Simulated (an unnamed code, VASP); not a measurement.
**Two plane-wave programs on HRh8**

```
Rh H
1.0
     5.36502    0.00000    0.00000
     0.00000    3.79364    0.00000
     0.00000    0.00000   21.24008
Rh H
8 1
Direct
  0.25000 0.50000 0.18832
  0.75000 0.50000 0.18832
  0.00000 0.00000 0.25147
  0.50000 0.00000 0.25147
  0.25000 0.50000 0.31535
  0.75000 0.50000 0.31535
  0.00000 0.00000 0.37383
  0.50000 0.00000 0.37383
  0.08333 0.25000 0.52919
```

Alike in both runs: task single point; functional PBE; dispersion D3(BJ); k mesh 5 × 7 × 1; occupations gaussian, width 0.1 eV; no spin polarisation.

|  | VASP | unnamed code |
| --- | --- | --- |
| version | VASP 6.6.1 | unnamed code |
| potentials or method | VASP PAW PBE potentials, release 64 (Rh_pv, H) | scalar-relativistic, plane waves, PAW |
| plane-wave cutoff (eV) | 520 | 420 |
| valence electrons in the cell | 121 | 137 |

VASP gave:

```
gap on the k mesh at the Fermi level (eV)  : none
rms of the force components (eV/Å)         : 0.284
work function, face that differs most (eV) : 4.61
```

Task: What did the unnamed code give for the same quantities?

Result: gap on the k mesh at the Fermi level (eV): none; rms of the force components (eV/Å): 0.283; work function, face that differs most (eV): 4.61.

Atom by atom the forces differ by 0.002 eV/Å (rms over components). A gap of «none» marks a metal or a gap that the smearing closes. VASP's potentials hold 121 valence electrons a cell and the unnamed code's 137, so a difference there can come from the potentials and not from the codes.

How long it took:

- unnamed code: 43 s of wall time on 2 threads of an Arm Neoverse V1, started by `dft run input.yaml --threads 2 --pin off --max-ram 6144MiB --backend cpu --events-out ev --progress --plain --runs-dir out`.

Each run was timed once on a shared host, so it is rough. A time includes anything else that the run computed. The unnamed code was a development build.
